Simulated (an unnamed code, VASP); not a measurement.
## Two plane-wave programs on Mg3Zr

```xyz
4
Lattice="-0.0031 3.4394 3.4455 3.4483 -0.0062 3.4486 3.4484 3.4426 -0.0063" Properties=species:S:1:pos:R:3 pbc="T T T"
Mg   -0.0056   -0.0055    0.0298
Mg    1.7164    1.7109    1.7562
Mg    5.1680    5.1516    5.2014
Zr    3.4415    3.4315    3.4763
```

Alike in both runs: task single point; functional LDA; k mesh 5 × 5 × 5; occupations gaussian, width 0.05 eV; no spin polarisation.

|  | VASP | unnamed code |
| --- | --- | --- |
| version | VASP 6.6.1 | unnamed code |
| potentials or method | VASP PAW LDA potentials, release 64 (Mg, Zr_sv) | plane waves, PAW |
| plane-wave cutoff (eV) | 520 | 420 |
| valence electrons in the cell | 18 | 42 |

|  | VASP | unnamed code | unnamed code less VASP |
| --- | --- | --- | --- |
| pressure (GPa) | -0.3 | 0.0 | +0.37 |
| traceless stress, the component that is largest in VASP (GPa) | 0.15 | 0.15 | -0.001 |
| rms of the force components (eV/Å) | 0.010 | 0.010 | -0.0001 |

LDA's correlation is that of Perdew and Zunger in VASP and of Perdew and Wang (1992) in the unnamed code. Atom by atom the forces differ by 0.000 eV/Å (rms over components). VASP's potentials hold 18 valence electrons a cell and the unnamed code's 42, so a difference there can come from the potentials and not from the codes.
